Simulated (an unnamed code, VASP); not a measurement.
SrNb in VASP and in the unnamed code

```
Sr Nb
1.0
     3.05156    0.00000    0.00000
     0.00000    3.05156    0.00000
     0.00000    0.00000    5.56138
Sr Nb
1 1
Direct
  0.50000 0.50000 0.50000
  0.00000 0.00000 0.00000
```

Alike in both runs: task relaxation of cell and atoms; functional PBE; k mesh 18 × 18 × 10; occupations gaussian, width 0.1 eV; no spin polarisation.

```csv
,VASP,unnamed code
version,VASP 6.6.1,unnamed code
potentials or method,"VASP PAW PBE potentials, release 64 (Sr_sv, Nb_sv)","scalar-relativistic, plane waves, PAW"
plane-wave cutoff (eV),600,420
valence electrons in the cell,23,23
```

|  | VASP | unnamed code | unnamed code less VASP |
| --- | --- | --- | --- |
| gap on the k mesh at the Fermi level, each at its own relaxed structure (eV) | none | none | - |
| relaxed volume (Å³/atom) | 26.04 | 25.95 | -0.089 |
| relaxed length of the cell vector where the two differ most in proportion (Å) | 3.046 | 3.042 | -0.0039 |

A gap of «none» marks a metal or a gap that the smearing closes.

Time and hardware:

- unnamed code: 48 s of wall time on 1 thread of an Intel Xeon at 2.7 GHz, started by `dft run input.yaml --threads 1 --pin off --max-ram 2560MiB --backend cpu --events-out ev --progress --plain --runs-dir out`.

Each time is that of a single run on a host shared with other jobs, which can slow it. The unnamed code's time covers its whole relaxation, of 4 steps. The unnamed code was a development build.
